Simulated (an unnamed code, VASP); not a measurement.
## Ti3Al4Ni: VASP beside the unnamed code

```
Ti Al Ni
1.0
     2.83933    0.00000    0.00000
     0.00000    2.83933    0.00000
     0.00000    0.00000   15.10130
Ti Al Ni
3 4 1
Direct
  0.00000 0.00000 0.00000
  0.00000 0.00000 0.26887
  0.00000 0.00000 0.73113
  0.50000 0.50000 0.13445
  0.50000 0.50000 0.40162
  0.50000 0.50000 0.59838
  0.50000 0.50000 0.86555
  0.00000 0.00000 0.50000
```

Alike in both runs: functional PBE; k mesh 14 × 14 × 4; occupations fermi-dirac, width 0.15 eV; no spin polarisation.

The unnamed code relaxed the structure, and its values are those at the end. VASP's run is a single point on that final structure, the one shown.

|  | VASP | unnamed code |
| --- | --- | --- |
| version | VASP 6.6.1 | unnamed code |
| potentials or method | VASP PAW PBE potentials, release 64 (Ti_sv, Al, Ni) | scalar-relativistic, plane waves, PAW |
| plane-wave cutoff (eV) | 550 | 420 |
| valence electrons in the cell | 58 | 66 |

|  | VASP | unnamed code | unnamed code less VASP |
| --- | --- | --- | --- |
| gap on the k mesh at the Fermi level (eV) | none | none | - |
| pressure (GPa) | 0.0 | 0.0 | +0.04 |

A gap of «none» marks a metal or a gap that the smearing closes. VASP's potentials hold 58 valence electrons a cell and the unnamed code's 66, so a difference there can come from the potentials and not from the codes.

Cost of the runs:

|  | VASP | unnamed code |
| --- | --- | --- |
| wall time | not given | 184 s |
| run on | 8 cores (one MPI rank each) | 1 thread |
| processor | Intel Xeon Platinum 8259CL (Skylake/Cascade Lake) | Arm Neoverse V2 |
| launch command | `mpirun -np 8 vasp_std > vasp.out` | `dft run input.yaml --threads 1 --pin off --max-ram 2560MiB --backend cpu --events-out ev --progress --plain --runs-dir out` |

Each time is that of a single run on a host shared with other jobs, which can slow it. The unnamed code's time covers its whole relaxation, of 5 steps. The unnamed code was a development build. These times show the scale of the cost.
